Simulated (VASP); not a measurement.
# InAs in VASP: a series of runs, part 2 of 3

VASP 6.6.1.

### 4 Single point, PBE+D3(BJ)

INCAR

```
PREC = Accurate
ENCUT = 400
EDIFF = 1E-6
ISMEAR = 0
SIGMA = 0.05
LREAL = F
LASPH = T
NELM = 120
ALGO = Normal
ISIF = 2
LWAVE = F
LCHARG = F
LDIPOL = T
IDIPOL = 3
DIPOL = 0.5 0.5 0.387
GGA = PE
IVDW = 12
NBANDS = 26
GGA_COMPAT = F
NELMDL = -8
```

KPOINTS

```
Automatic mesh
0
Gamma
  6 6 1
```

POSCAR

```
InAs
1.0
    4.3353559979      0.0000000000      0.0000000000
   -2.1676779990      3.7545284287      0.0000000000
    0.0000000000      0.0000000000     18.8390615430
In As
2 2
Direct
    0.3333333333      0.6666666667      0.2744048986
    0.0000000000      1.0000000000      0.5350086850
    0.6666666667      0.3333333333      0.2388654015
    0.3333333333      0.6666666667      0.4994691880
```

The run is started by

```console
$ cat potpaw_PBE.64/In_d/POTCAR potpaw_PBE.64/As/POTCAR > POTCAR
$ mpirun -np 1 vasp_std > vasp.out
```

Wall time 73 s (1 thread of Intel Xeon 8481C, shared host); peak memory 0.32 GiB.

Results (log left out):

```
Free energy                : -14.5436 eV
Largest force              : 0.208 eV/Å
Band gap on the k mesh     : 0.06 eV
Dispersion energy per atom : -0.170 eV
```

Forces in eV/Å, atoms in the order of the input:
```
In   0.000  0.000  0.208
In   0.000  0.000 -0.074
As   0.000  0.000 -0.023
As   0.000  0.000 -0.111
```

Levels at points of the mesh, in eV from the valence-band top:
```tsv
k point	band 16	band 17	band 18	band 19	band 20	band 21
(0.00, 0.00, 0.00)	-0.83	0.00	0.00	0.06	0.85	2.31
(0.50, 0.00, 0.00)	-1.38	-1.24	-0.46	0.86	1.73	1.94
```

Caveat: semilocal functionals underestimate gaps, and a narrow one can read as zero; spin-orbit coupling is left out, which moves the levels of the heavy elements.

### 5 Single point, PBE+D3(BJ)

INCAR

```
SYSTEM = InAs
  PREC = Accurate
  ENCUT = 400
  EDIFF = 1E-6
  ISMEAR = 0
  SIGMA = 0.05
  LREAL = .FALSE.
  LASPH = .TRUE.
  NELM = 120
  ALGO = Normal
  ISIF = 2
  LWAVE = .FALSE.
  LCHARG = .FALSE.
  LDIPOL = .TRUE.
  IDIPOL = 3
  DIPOL = 0.5 0.5 0.398
  GGA = PE
  IVDW = 12
  NBANDS = 26
  GGA_COMPAT = .FALSE.
  NELMDL = -8
```

KPOINTS

```
regular mesh
0
G
  6 6 1
  0 0 0
```

POSCAR

```
InAs
1.0
    4.3353559979      0.0000000000      0.0000000000
   -2.1676779990      3.7545284287      0.0000000000
    0.0000000000      0.0000000000     18.8390615430
In As
2 2
Direct
    0.3333333333      0.6666666667      0.2744048986
    0.0000000000      1.0000000000      0.5562411651
    0.6666666667      0.3333333333      0.2388654015
    0.3333333333      0.6666666667      0.5207016681
```

Potentials or basis: VASP PAW PBE potentials, release 64 (In_d, As).

The run is started by

```console
$ cat potpaw_PBE.64/In_d/POTCAR potpaw_PBE.64/As/POTCAR > POTCAR
$ mpirun -np 1 vasp_std > vasp.out
```

OUTCAR:

```text
SYSTEM = InAs
   PREC = Accurate
   ENCUT = 400
   EDIFF = 1E-6
   ISMEAR = 0
   LREAL = .FALSE.
   LASPH = .TRUE.
   NELM = 120
   ISIF = 2
   GGA = PE
   IVDW = 12
   NELMDL = -8
 IVDW          = 12

 ion  position               nearest neighbor table
   1  0.333  0.667  0.274-   3 2.59   3 2.59   3 2.59
   2  0.000  0.000  0.556-   4 2.59   4 2.59   4 2.59
   3  0.667  0.333  0.239-   1 2.59   1 2.59   1 2.59
   4  0.333  0.667  0.521-   2 2.59   2 2.59   2 2.59

  LATTYP: Found a hexagonal cell.
 ALAT       =     4.3353559979
 C/A-ratio  =     4.3454474216

  Lattice vectors:

 A1 = (   4.3353559979,   0.0000000000,   0.0000000000)
 A2 = (  -2.1676779990,   3.7545284287,   0.0000000000)
 A3 = (   0.0000000000,   0.0000000000,  18.8390615430)

Analysis of symmetry for initial positions (statically):
=====================================================================
 Subroutine PRICEL returns:
 Original cell was already a primitive cell.

 Routine SETGRP: Setting up the symmetry group for a
 hexagonal supercell.

 Subroutine GETGRP returns: Found  6 space group operations
 (whereof  6 operations were pure point group operations)
 out of a pool of 24 trial point group operations.

The static configuration has the point symmetry C_3v.

Analysis of symmetry for dynamics (positions and initial velocities):
=====================================================================
 Subroutine PRICEL returns:
 Original cell was already a primitive cell.

 Routine SETGRP: Setting up the symmetry group for a
 hexagonal supercell.

 Subroutine GETGRP returns: Found  6 space group operations
 (whereof  6 operations were pure point group operations)
 out of a pool of 24 trial point group operations.

The dynamic configuration has the point symmetry C_3v.

 Subroutine INISYM returns: Found  6 space group operations
 (whereof  6 operations are pure point group operations),
 and found     1 'primitive' translations

----------------------------------------------------------------------------------------

                                     Primitive cell

  volume of cell :     306.6475

  direct lattice vectors                    reciprocal lattice vectors
     4.335355998  0.000000000  0.000000000     0.230661565  0.133172517  0.000000000
    -2.167677999  3.754528429  0.000000000     0.000000000  0.266345033  0.000000000
     0.000000000  0.000000000 18.839061543     0.000000000  0.000000000  0.053081200

  length of vectors
     4.335355998  4.335355998 18.839061543     0.266345033  0.266345033  0.053081200

  position of ions in fractional coordinates (direct lattice)
     0.333333333  0.666666667  0.274404899
     0.000000000  0.000000000  0.556241165
     0.666666667  0.333333333  0.238865402
     0.333333333  0.666666667  0.520701668

  ion indices of the primitive-cell ions
   primitive index   ion index
                 1           1
                 2           2
                 3           3
                 4           4

----------------------------------------------------------------------------------------

 KPOINTS: regular mesh

Automatic generation of k-mesh.
[... 23 lines left out ...]
  0.000000  0.000000  0.000000      1.000000
  0.166667  0.000000  0.000000      6.000000
  0.333333  0.000000  0.000000      6.000000
  0.500000  0.000000  0.000000      3.000000
  0.166667  0.166667  0.000000      6.000000
  0.333333  0.166667  0.000000     12.000000
  0.333333  0.333333  0.000000      2.000000
   k-points           NKPTS =      7   k-points in BZ     NKDIM =      7   number of bands    NBANDS=     26
   number of dos      NEDOS =    301   number of ions     NIONS =      4
   total plane-waves  NPLWV =  98784
   dimension x,y,z NGX =    28 NGY =   28 NGZ =  126
   dimension x,y,z NGXF=    56 NGYF=   56 NGZF=  252
   ions per type =               2   2
   NGX,Y,Z   is equivalent  to a cutoff of  10.74, 10.74, 11.12 a.u.
   NGXF,Y,Z  is equivalent  to a cutoff of  21.47, 21.47, 22.24 a.u.
 SYSTEM =  InAs
   PREC   = accura    normal or accurate (medium, high low for compatibility)
   ISTART =      0    job   : 0-new  1-cont  2-samecut
   ICHARG =      2    charge: 1-file 2-atom 10-const
   ISPIN  =      1    spin polarized calculation?
   LNONCOLLINEAR =      F non collinear calculations
   LSORBIT =      F    spin-orbit coupling
   LASPH  =      T    aspherical Exc in radial PAW
   ENCUT  =  400.0 eV  29.40 Ry    5.42 a.u.   7.07  7.07 30.72*2*pi/ulx,y,z
   NELM   =    120;   NELMIN=  2; NELMDL= -8     # of ELM steps
   EDIFF  = 0.1E-05   stopping-criterion for ELM
   LREAL  =      F    real-space projection
   EDIFFG = 0.1E-04   stopping-criterion for IOM
   NSW    =      0    number of steps for IOM
   IBRION =     -1    ionic relax: 0-MD 1-quasi-New 2-CG
   NFREE  =      0    steps in history (QN), initial steepest desc. (CG)
   ISIF   =      2    stress and relaxation
   ISYM   =      2    0-nonsym 1-usesym 2-fastsym
   POTIM  = 0.5000    time-step for ionic-motion
   TEBEG  =    0.0;   TEEND  =   0.0 temperature during run
   PSTRESS=    0.0 pullay stress
   NELECT =      36.0000    total number of electrons
   NUPDOWN=      -1.0000    fix difference up-down
   EMIN   =  10.00;   EMAX   =-10.00  energy-range for DOS
   EFERMI =   0.00;   METHOD = LEGACY
   ISMEAR =     0;   SIGMA  =   0.05  broadening in eV -4-tet -1-fermi 0-gaus
   EFERMI_NEDOS =   21; number of points for ismear=-14 and -15
   IALGO  =     38    algorithm
   IMIX   =      4    mixing-type and parameters
     AMIX     =   0.40;   BMIX     =  1.00
     AMIX_MAG =   1.60;   BMIX_MAG =  1.00
  volume/ion in A,a.u.               =      76.66       517.34
  Fermi-wavevector in a.u.,A,eV,Ry     =   0.801609  1.514821  8.742788  0.642577
  Thomas-Fermi vector in A             =   1.909128
   LORBIT       =      0    0 simple, 1 ext, 2 COOP (PROOUT), +10 PAW based schemes
   GGA     = PE    functional components
   LHFCALC =     F    Hartree Fock is set to
   AEXX    =    0.0000 exact exchange contribution
   IVDW    =    12    specifies the selected vdW correction
   LEPSILON=     F    determine dielectric tensor
   LRPA    =     F    only Hartree local field effects (RPA)
 non-spin polarized calculation
 Gauss-broadening in eV      SIGMA  =   0.05
  energy-cutoff  :      400.00
  volume of cell :      306.65
 maximum number of plane-waves:      5613
   NGX = 15   NGY = 15   NGZ = 61

 number of electron      36.0000006 magnetization

 dipolmoment           0.000000      0.000000     -0.158574 electrons x Angstroem

 Free energy of the ion-electron system (eV)
  ---------------------------------------------------
  ext. energy  EPLUGINS =         0.00000000
  ---------------------------------------------------
  free energy    TOTEN  =       -13.83790477 eV

  energy without entropy =      -13.83660338  energy(sigma->0) =      -13.83725408

 E-fermi :  -1.3057     XC(G=0):  -4.2706

 val. band max:       -1.3524202400   @ k =   0.0000   0.0000   0.0000
 cond. band min:      -1.2763995376   @ k =   0.0000   0.0000   0.0000
 fundamental gap:      0.0760207023
 Fermi energy:        -1.3057156446

 k-point     1 :       0.0000    0.0000    0.0000
  band No.  band energies     occupation
      1     -16.2205      2.00000
      2     -16.1062      2.00000
      3     -16.1062      2.00000
      4     -16.0203      2.00000
      5     -16.0203      2.00000
      6     -15.4370      2.00000
[... 192 lines left out ...]
     25       4.4004      0.00000
     26       4.6810      0.00000

------------------------ aborting loop because EDIFF is reached ----------------------------------------

 vacuum level on the upper side and lower side of the slab       (xc-potential included)        -0.871         0.736

 Edisp (eV)   -0.64485

 E8    (eV) :    -0.3044

  FORCE on cell =-STRESS in cart. coord.  units (eV):
  Direction    XX          YY          ZZ          XY          YZ          ZX
  --------------------------------------------------------------------------------------
  -------------------------------------------------------------------------------------
  Total       0.03054     0.03054    -0.63817    -0.00000     0.00000     0.00000
  in kB       0.15955     0.15955    -3.33430    -0.00000     0.00000     0.00000
  external pressure =       -1.01 kB  Pullay stress =        0.00 kB

 VOLUME and BASIS-vectors are now :
 -----------------------------------------------------------------------------
  energy-cutoff  :      400.00
  volume of cell :      306.65
      direct lattice vectors                 reciprocal lattice vectors
     4.335355998  0.000000000  0.000000000     0.230661565  0.133172517  0.000000000
    -2.167677999  3.754528429  0.000000000     0.000000000  0.266345033  0.000000000
     0.000000000  0.000000000 18.839061543     0.000000000  0.000000000  0.053081200

 POSITION                                       TOTAL-FORCE (eV/Angst)
 -----------------------------------------------------------------------------------
     -0.00000      2.50302      5.16953         0.000000      0.000000      0.137938
      0.00000      0.00000     10.47906         0.000000     -0.000000     -0.051095
      2.16768      1.25151      4.50000        -0.000000     -0.000000     -0.015562
     -0.00000      2.50302      9.80953        -0.000000      0.000000     -0.071280
 -----------------------------------------------------------------------------------
    total drift:                                0.000000     -0.000000     -0.001507

  FREE ENERGIE OF THE ION-ELECTRON SYSTEM (eV)
  ---------------------------------------------------
  free  energy   TOTEN  =       -14.4827540370 eV

  energy  without entropy=      -14.4814526532  energy(sigma->0) =      -14.48210335

 vacuum level on the upper side and lower side of the slab         2.273         4.029
```

It took 87 s on 1 thread of Intel Xeon 8481C, shared host; peak memory 0.31 GiB.

Results:

| Quantity | Value |
| --- | --- |
| Free energy | -14.4828 eV |
| Largest force | 0.138 eV/Å |
| Band gap on the k mesh | 0.08 eV |
| Dispersion energy per atom | -0.161 eV |

Forces in eV/Å, atoms in the order of the input:
```
In   0.000  0.000  0.138
In   0.000  0.000 -0.051
As   0.000  0.000 -0.016
As   0.000  0.000 -0.071
```

Caveat: semilocal functionals underestimate gaps, and a narrow one can read as zero; spin-orbit coupling is left out, which moves the levels of the heavy elements.

(Continued in part 3 of 3.)
